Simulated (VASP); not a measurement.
# WC (P-6m2) in VASP: further runs

Runs on WC. Level: PBEsol. Tasks: single point.

All numbers are computed with VASP 6.6.1; they aren't measurements. Logs are shortened: lines on timing, memory, paths and dates and some standing lists are left out, and cuts for length are marked.

**1. The cell of the first run**

The structure is hexagonal, space group P-6m2 (No. 187). The conventional cell has a = 2.964 Å, b = 2.964 Å, c = 2.892 Å, α = 90.00°, β = 90.00°, γ = 120.00°. W (site symmetry -6m2) has 6 C at 2.24 Å and 8 W at 2.89 to 2.96 Å within 3.0 Å. Within 3.0 Å of C (site symmetry -6m2) lie 6 W at 2.24 Å and 8 C at 2.89 to 2.96 Å.

**2. Single point, PBEsol**

INCAR reads:

```
SYSTEM = WC
  PREC = Accurate
  ENCUT = 600
  EDIFF = 1E-6
  ISMEAR = -1
  SIGMA = 0.1
  LREAL = .FALSE.
  LASPH = .TRUE.
  NELM = 120
  ALGO = Normal
  ISIF = 2
  LWAVE = .FALSE.
  LCHARG = .FALSE.
  GGA = PS
  NBANDS = 16
  GGA_COMPAT = .FALSE.
```

KPOINTS reads:

```
Automatic mesh
0
G
  11 11 10
  0 0 0
```

POSCAR reads:

```
WC
1.0
    2.9635046684      0.0000000000      0.0000000000
   -1.4817523342      2.5664674353      0.0000000000
    0.0000000000      0.0000000000      2.8922337321
W C
1 1
Direct
    0.0000000000      0.0000000000      0.0000000000
    0.6666666667      0.3333333333      0.5000000000
```

Potentials or basis: VASP PAW PBE potentials, release 64 (W_sv, C).

Launch:

```console
$ cat potpaw_PBE.64/W_sv/POTCAR potpaw_PBE.64/C/POTCAR > POTCAR
$ mpirun -np 1 vasp_std > vasp.out
```

OUTCAR:

```text
SYSTEM = WC
   PREC = Accurate
   ENCUT = 600
   EDIFF = 1E-6
   ISMEAR = -1
   LREAL = .FALSE.
   LASPH = .TRUE.
   NELM = 120
   ISIF = 2
   GGA = PS

 ion  position               nearest neighbor table
   1  0.000  0.000  0.000-   2 2.24   2 2.24   2 2.24   2 2.24   2 2.24   2 2.24
   2  0.667  0.333  0.500-   1 2.24   1 2.24   1 2.24   1 2.24   1 2.24   1 2.24

  LATTYP: Found a hexagonal cell.
 ALAT       =     2.9635046684
 C/A-ratio  =     0.9759504559

  Lattice vectors:

 A1 = (   2.9635046684,   0.0000000000,   0.0000000000)
 A2 = (  -1.4817523342,   2.5664674353,   0.0000000000)
 A3 = (   0.0000000000,   0.0000000000,   2.8922337321)

Analysis of symmetry for initial positions (statically):
=====================================================================
 Subroutine PRICEL returns:
 Original cell was already a primitive cell.

 Routine SETGRP: Setting up the symmetry group for a
 hexagonal supercell.

 Subroutine GETGRP returns: Found 12 space group operations
 (whereof 12 operations were pure point group operations)
 out of a pool of 24 trial point group operations.

The static configuration has the point symmetry D_3h.

Analysis of symmetry for dynamics (positions and initial velocities):
=====================================================================
 Subroutine PRICEL returns:
 Original cell was already a primitive cell.

 Routine SETGRP: Setting up the symmetry group for a
 hexagonal supercell.

 Subroutine GETGRP returns: Found 12 space group operations
 (whereof 12 operations were pure point group operations)
 out of a pool of 24 trial point group operations.

The dynamic configuration has the point symmetry D_3h.

 Subroutine INISYM returns: Found 12 space group operations
 (whereof 12 operations are pure point group operations),
 and found     1 'primitive' translations

----------------------------------------------------------------------------------------

                                     Primitive cell

  volume of cell :      21.9976

  direct lattice vectors                    reciprocal lattice vectors
     2.963504668  0.000000000  0.000000000     0.337438308  0.194820317  0.000000000
    -1.481752334  2.566467435  0.000000000     0.000000000  0.389640635  0.000000000
     0.000000000  0.000000000  2.892233732     0.000000000  0.000000000  0.345753522

  length of vectors
     2.963504668  2.963502164  2.892233732     0.389640305  0.389640635  0.345753522

  position of ions in fractional coordinates (direct lattice)
     0.000000000  0.000000000  0.000000000
     0.666666667  0.333333333  0.500000000

  ion indices of the primitive-cell ions
   primitive index   ion index
                 1           1
                 2           2

----------------------------------------------------------------------------------------

 KPOINTS: Automatic mesh

Automatic generation of k-mesh.
 Grid dimensions read from file:
 generate k-points for:   11   11   10

 Generating k-lattice:

  Cartesian coordinates                     Fractional coordinates (reciprocal lattice)
     0.030676210  0.017710938  0.000000000     0.090909091  0.000000000  0.000000000
     0.000000000  0.035421876  0.000000000     0.000000000  0.090909091  0.000000000
     0.000000000  0.000000000  0.034575352     0.000000000  0.000000000  0.100000000

  Length of vectors
     0.035421846  0.035421876  0.034575352

  Shift w.r.t. Gamma in fractional coordinates (k-lattice)
     0.000000000  0.000000000  0.000000000

 Subroutine IBZKPT returns following result:
 ===========================================

 Found     96 irreducible k-points:

 Following reciprocal coordinates:
            Coordinates               Weight
  0.000000  0.000000  0.000000      1.000000
  0.090909 -0.000000  0.000000      6.000000
  0.181818 -0.000000  0.000000      6.000000
  0.272727  0.000000  0.000000      6.000000
  0.363636 -0.000000  0.000000      6.000000
  0.454545 -0.000000  0.000000      6.000000
[... 16 lines left out ...]
  0.090909  0.090909  0.100000     12.000000
  0.181818  0.090909  0.100000     24.000000
 [... further k-points ...]
   k-points           NKPTS =     96   k-points in BZ     NKDIM =     96   number of bands    NBANDS=     16
   number of dos      NEDOS =    301   number of ions     NIONS =      2
   total plane-waves  NPLWV =  13824
   dimension x,y,z NGX =    24 NGY =   24 NGZ =   24
   dimension x,y,z NGXF=    48 NGYF=   48 NGZF=   48
   ions per type =               1   1
   NGX,Y,Z   is equivalent  to a cutoff of  13.46, 13.46, 13.80 a.u.
   NGXF,Y,Z  is equivalent  to a cutoff of  26.93, 26.93, 27.59 a.u.
 SYSTEM =  WC
   PREC   = accura    normal or accurate (medium, high low for compatibility)
   ISTART =      0    job   : 0-new  1-cont  2-samecut
   ICHARG =      2    charge: 1-file 2-atom 10-const
   ISPIN  =      1    spin polarized calculation?
   LNONCOLLINEAR =      F non collinear calculations
   LSORBIT =      F    spin-orbit coupling
   LASPH  =      T    aspherical Exc in radial PAW
   ENCUT  =  600.0 eV  44.10 Ry    6.64 a.u.   5.92  5.92  5.78*2*pi/ulx,y,z
   NELM   =    120;   NELMIN=  2; NELMDL= -5     # of ELM steps
   EDIFF  = 0.1E-05   stopping-criterion for ELM
   LREAL  =      F    real-space projection
   EDIFFG = 0.1E-04   stopping-criterion for IOM
   NSW    =      0    number of steps for IOM
   IBRION =     -1    ionic relax: 0-MD 1-quasi-New 2-CG
   NFREE  =      0    steps in history (QN), initial steepest desc. (CG)
   ISIF   =      2    stress and relaxation
   ISYM   =      2    0-nonsym 1-usesym 2-fastsym
   POTIM  = 0.5000    time-step for ionic-motion
   TEBEG  =    0.0;   TEEND  =   0.0 temperature during run
   PSTRESS=    0.0 pullay stress
   NELECT =      18.0000    total number of electrons
   NUPDOWN=      -1.0000    fix difference up-down
   EMIN   =  10.00;   EMAX   =-10.00  energy-range for DOS
   EFERMI =   0.00;   METHOD = LEGACY
   ISMEAR =    -1;   SIGMA  =   0.10  broadening in eV -4-tet -1-fermi 0-gaus
   EFERMI_NEDOS =   21; number of points for ismear=-14 and -15
   IALGO  =     38    algorithm
   IMIX   =      4    mixing-type and parameters
     AMIX     =   0.40;   BMIX     =  1.00
     AMIX_MAG =   1.60;   BMIX_MAG =  1.00
  volume/ion in A,a.u.               =      11.00        74.22
  Fermi-wavevector in a.u.,A,eV,Ry     =   1.531231  2.893607 31.901155  2.344669
  Thomas-Fermi vector in A             =   2.638604
   LORBIT       =      0    0 simple, 1 ext, 2 COOP (PROOUT), +10 PAW based schemes
   GGA     = PS    functional components
   LHFCALC =     F    Hartree Fock is set to
   AEXX    =    0.0000 exact exchange contribution
   IVDW    =     0    specifies the selected vdW correction
   LEPSILON=     F    determine dielectric tensor
   LRPA    =     F    only Hartree local field effects (RPA)
 non-spin polarized calculation
  energy-cutoff  :      600.00
  volume of cell :       22.00
 maximum number of plane-waves:       748
 NGX is ok and might be reduce to    24

 number of electron      18.0000001 magnetization

 Free energy of the ion-electron system (eV)
  ---------------------------------------------------
  ext. energy  EPLUGINS =         0.00000000
  ---------------------------------------------------
  free energy    TOTEN  =       -23.80448311 eV

  energy without entropy =      -23.79496233  energy(sigma->0) =      -23.79972272

 E-fermi :  10.1489     XC(G=0): -13.6083

 val. band max:       10.1274969480   @ k =   0.4545  -0.0000   0.5000
 cond. band min:      10.2040568177   @ k =   0.0000   0.0000   0.1000
 fundamental gap:      0.0765598697
 Fermi energy:        10.1489045756

 k-point     1 :       0.0000    0.0000    0.0000
  band No.  band energies     occupation
      1     -63.9458      2.00000
      2     -27.9320      2.00000
      3     -27.8433      2.00000
      4     -27.8433      2.00000
      5      -3.8657      2.00000
      6       6.1085      2.00000
[... 8 lines left out ...]
     15      23.8669      0.00000
     16      26.2895      0.00000

 k-point     2 :       0.0909   -0.0000    0.0000
  band No.  band energies     occupation
      1     -63.9422      2.00000
      2     -27.9250      2.00000
      3     -27.8983      2.00000
      4     -27.8559      2.00000
      5      -3.6643      2.00000
      6       6.1443      2.00000
[... 8 lines left out ...]
     15      23.5333      0.00000
     16      26.7149      0.00000

 k-point     3 :       0.1818   -0.0000    0.0000
  band No.  band energies     occupation
      1     -63.9328      2.00000
      2     -28.0436      2.00000
      3     -27.9061      2.00000
      4     -27.8895      2.00000
      5      -3.0989      2.00000
      6       5.5890      2.00000
[... 8 lines left out ...]
     15      23.3266      0.00000
     16      27.8641      0.00000

 k-point     4 :       0.2727    0.0000    0.0000
  band No.  band energies     occupation
      1     -63.9204      2.00000
      2     -28.2294      2.00000
      3     -27.9332      2.00000
      4     -27.8813      2.00000
      5      -2.2816      2.00000
      6       4.6877      2.00000
[... 8 lines left out ...]
     15      23.8965      0.00000
     16      27.2174      0.00000
[... 324 lines left out ...]
 k-point    22 :       0.4545   -0.0000    0.1000
  band No.  band energies     occupation
      1     -63.8994      2.00000
      2     -28.4843      2.00000
      3     -27.9906      2.00000
      4     -27.9003      2.00000
      5      -0.7034      2.00000
      6       3.3955      2.00000
[... 8 lines left out ...]
     15      22.3882      0.00000
     16      27.0678      0.00000

 k-point    23 :       0.0909    0.0909    0.1000
  band No.  band energies     occupation
      1     -63.9328      2.00000
      2     -27.9913      2.00000
      3     -27.9691      2.00000
      4     -27.8770      2.00000
      5      -3.0757      2.00000
      6       5.9294      2.00000
[... 8 lines left out ...]
     15      23.2555      0.00000
     16      27.1015      0.00000

 k-point    24 :       0.1818    0.0909    0.1000
  band No.  band energies     occupation
      1     -63.9219      2.00000
      2     -28.1457      2.00000
      3     -27.9479      2.00000
      4     -27.9238      2.00000
      5      -2.4100      2.00000
      6       5.1664      2.00000
[... 8 lines left out ...]
     15      23.2360      0.00000
     16      27.2600      0.00000

 [... further k-points ...]
[... 5 lines left out ...]
  --------------------------------------------------------------------------------------
  -------------------------------------------------------------------------------------
  Total       -2.9607657     -2.9607590     -3.5266504      0.0000000      0.0000000      0.0000000
  in kB     -215.6452307   -215.6447448   -256.8610369      0.0000000      0.0000000      0.0000000
  external PRESSURE =    -229.3836708 kB  Pullay stress =       0.0000000 kB

 VOLUME and BASIS-vectors are now :
 -----------------------------------------------------------------------------
  energy-cutoff  :      600.00
  volume of cell :       22.00
      direct lattice vectors                 reciprocal lattice vectors
     2.963504668  0.000000000  0.000000000     0.337438308  0.194820317  0.000000000
    -1.481752334  2.566467435  0.000000000     0.000000000  0.389640635  0.000000000
     0.000000000  0.000000000  2.892233732     0.000000000  0.000000000  0.345753522

 POSITION                                       TOTAL-FORCE (eV/Angst)
 -----------------------------------------------------------------------------------
      0.00000      0.00000      0.00000        -0.000000      0.000000      0.000000
      1.48175      0.85549      1.44612         0.000000     -0.000000      0.000000
 -----------------------------------------------------------------------------------
    total drift:                               -0.000000     -0.000009      0.000000

  FREE ENERGIE OF THE ION-ELECTRON SYSTEM (eV)
  ---------------------------------------------------
  free  energy   TOTEN  =       -23.8044831109 eV

  energy  without entropy=      -23.7949623327  energy(sigma->0) =      -23.79972272
```

It took 39 s on 1 thread of Intel Xeon (Emerald Rapids), shared host; peak memory 0.17 GiB.

Results:

```
Free energy            : -23.8045 eV
Pressure               : -22.9 GPa
Band gap on the k mesh : zero (bands 9 and 10 overlap by 1.18 eV)
```

Stress tensor (GPa, compression positive):
```
-21.56   0.00   0.00
  0.00 -21.56   0.00
  0.00   0.00 -25.69
```

Caveat: the cell stands under tension; the PAW data sets were made with another functional, which shifts forces and pressure a little; spin-orbit coupling is left out, which moves the levels of the heavy elements.

(Part 1 of 2 ends here.)

The gap in the log of VASP goes by the Fermi energy; the results here count the filled bands.